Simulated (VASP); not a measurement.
Sc3As:

```
Sc As
1.0
    -2.72157    2.72157    2.72157
     2.72157   -2.72157    2.72157
     2.72157    2.72157   -2.72157
Sc As
3 1
Direct
  0.00000 0.50000 0.50000
  0.50000 0.00000 0.50000
  0.50000 0.50000 0.00000
  0.00000 0.00000 0.00000
```

The cell was generated, and may not be a known phase.

| Quantity | Value |
| --- | --- |
| Program | VASP 6.6.1 |
| Task | relaxation of cell and atoms |
| Functional | PBE |
| Potentials or basis | VASP PAW PBE potentials, release 64 (Sc_sv, As) |
| Cutoff | 600 eV |
| k mesh | 4 × 4 × 4 |
| Occupations | gaussian, width 0.1 eV |
| Spin | no spin polarisation |

At the start: pressure 10.3 GPa; volume 20.16 Å³/atom.

Where does the relaxation end?

Over 3 steps the energy falls by 99.7 meV/atom and the volume is 23.69 Å³/atom (+17.5 %); space group Im-3m (No. 229, to 0.1 Å) before and after.

Step by step:
```
step  energy change (eV)  largest force (eV/Å)  pressure (GPa)  volume (Å³)
   1              0.0000                0.0000           10.29        80.63
   2             -0.3939                0.0000           -0.85        96.70
   3             -0.3989                0.0000            0.04        94.76
```

Final structure:
```yaml
crystal:
  lattice:
    - [-2.87200, 2.87200, 2.87200]
    - [2.87200, -2.87200, 2.87200]
    - [2.87200, 2.87200, -2.87200]
  atoms:
    - { symbol: Sc, position: [0.00000, 0.50000, 0.50000] }
    - { symbol: Sc, position: [0.50000, 0.00000, 0.50000] }
    - { symbol: Sc, position: [0.50000, 0.50000, 0.00000] }
    - { symbol: As, position: [0.00000, 0.00000, 0.00000] }
```

Caveat: the k points lie up to 0.39 Å⁻¹ apart in the final cell, too coarse for converged energies and pressures of a metal; the volume moved by over 15 % at a fixed basis, so the end points are rough.

The PBE cell relaxation behind this (4 atoms in its input) took 46 s on one MPI rank of Intel Xeon Platinum 8488C (Sapphire Rapids). Command: `mpirun -np 1 vasp_std > vasp.out`. The host was shared with other jobs.
